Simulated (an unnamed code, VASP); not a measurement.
## YHg in VASP and in the unnamed code

INCAR

```
SYSTEM = YHg
PREC     = Accurate       ! precision mode
ENCUT    = 520            ! plane-wave cutoff, eV
EDIFF    = 1E-8           ! SCF threshold, eV
ISMEAR   = -1             ! smearing method
SIGMA    = 0.08           ! smearing width, eV
LREAL    = .False.        ! projectors in reciprocal space
LASPH    = .True.         ! aspherical terms in the spheres
NELM     = 100            ! most SCF steps
ALGO     = Normal         ! electronic algorithm
ISIF     = 2              ! what is computed and relaxed
LWAVE    = .False.        ! write WAVECAR
LCHARG   = .False.        ! write CHGCAR
LEFG     = .True.       
NBANDS   = 18             ! bands
```

The input KPOINTS:

```
regular mesh
0
Gamma
  11 11 11
  0 0 0
```

Contents of POSCAR:

```
YHg
1.0
    3.7556400000      0.0000000000      0.0000000000
    0.0000000000      3.7556400000      0.0000000000
    0.0000000000      0.0000000000      3.6820000000
Y Hg
1 1
Direct
    0.5000000000      0.5000000000      0.5000000000
    0.0000000000      0.0000000000      0.0000000000
```

Input for the unnamed code:

```yaml
crystal:
  lattice:
    - [3.75564, 0.0, 0.0]
    - [0.0, 3.75564, 0.0]
    - [0.0, 0.0, 3.682]
  atoms:
    - { symbol: "Y", position: [0.5, 0.5, 0.5] }
    - { symbol: Hg, position: [0.0, 0.0, 0.0] }
kpoints:
  mp_grid: { grid: [11, 11, 11] }
scf:
  occupations: { method: fermi_dirac, width: 0.08 }
hamiltonian:
  xc: lda
  pseudopotentials: { kind: all_electron, datasets: crystal }
output:
  forces: true
  stress: true
  eigenvalues: true
  efg: { contact_densities: true }
```

Change from the starting cell: equal xx and yy strain of +2 %, crystal datasets.

Alike in both runs: task electric field gradients; functional LDA; k mesh 11 × 11 × 11; occupations fermi-dirac, width 0.08 eV; no spin polarisation.

|  | VASP | unnamed code |
| --- | --- | --- |
| version | VASP 6.6.1 | unnamed code |
| potentials or method | VASP PAW LDA potentials, release 64 (Y_sv, Hg), cutoff 520 eV | all-electron PAW with datasets made for the crystal, scalar-relativistic |

```tsv
	VASP	unnamed code	unnamed code less VASP
pressure (GPa)	-5.7	-5.8	-0.17
traceless stress, the component that is largest in VASP (GPa)	0.43	0.43	-0.004
size of Vzz on the site where it differs most (V/Å²)	9.8	8.9	-0.94
```

LDA's correlation is that of Perdew and Zunger in VASP and of Perdew and Wang (1992) in the unnamed code. The unnamed code ran all-electron here, and VASP with PAW potentials.

Neither program's run includes spin-orbit coupling.

Time and hardware:

- unnamed code: 16 s of wall time on 1 thread of an Arm Neoverse V2, started by `dft run input.yaml --threads 1 --pin off --max-ram 3072MiB --backend cpu --events-out ev --progress --plain --runs-dir out`.

Each run was timed once on a host shared with other jobs, which can slow it. A time includes anything else that the run computed. The unnamed code was a development build. These times show the scale of the cost.
